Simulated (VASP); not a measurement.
Wanted: the native input for a VASP 6.6.1 run.

```
Task                   : single point
Functional             : PBE
Potentials or basis    : VASP PAW PBE potentials, release 64 (In_d, As)
Cutoff                 : 520 eV
k mesh                 : 12 × 12 × 12
Occupations            : gaussian, width 0.15 eV
Spin                   : no spin polarisation
Dipole correction      : no
Further INCAR settings : ALGO = Normal; EDIFF = 1e-06; NBANDS = 16
```

The structure of InAs lies in POSCAR:

```
InAs
1.0
    0.0000000000      3.0933796587      3.0933796587
    3.0933796587      0.0000000000      3.0933796587
    3.0933796587      3.0933796587      0.0000000000
In As
1 1
Direct
    0.0043243185      0.0043243185     -0.0043243185
    0.7433729441      0.7433729441      0.7566270559
```

This cell differs from its parent crystal: mode 5 frozen in at -0.041 Å and mode 6 at +0.000 Å (largest displacements).

One way to write it, as run:

INCAR

```
SYSTEM = InAs
PREC = Accurate
ENCUT = 520
EDIFF = 1E-6
ISMEAR = 0
SIGMA = 0.15
LREAL = .False.
LASPH = .True.
NELM = 100
ALGO = Normal
ISIF = 2
LWAVE = .False.
LCHARG = .False.
GGA = PE
NBANDS = 16
```

KPOINTS

```
regular mesh
0
Gamma
  12 12 12
  0 0 0
```

Potentials or basis: VASP PAW PBE potentials, release 64 (In_d, As).

Command:

```console
$ cat potpaw_PBE.64/In_d/POTCAR potpaw_PBE.64/As/POTCAR > POTCAR
$ mpirun -np 1 vasp_std > vasp.out
```

Results of the run:

```json
{"Pressure": "0.1 GPa", "Largest force": "0.449 eV/Å"}
```

Caveat: the cell differs from its parent crystal (mode 5 frozen in at -0.041 Å and mode 6 at +0.000 Å (largest displacements)).

It took 3.1 min on 1 thread of Intel(R) Xeon(R) Platinum 8259CL CPU @ 2.50GHz (Skylake/Cascade Lake), on a shared host, peak memory 0.42 GiB.
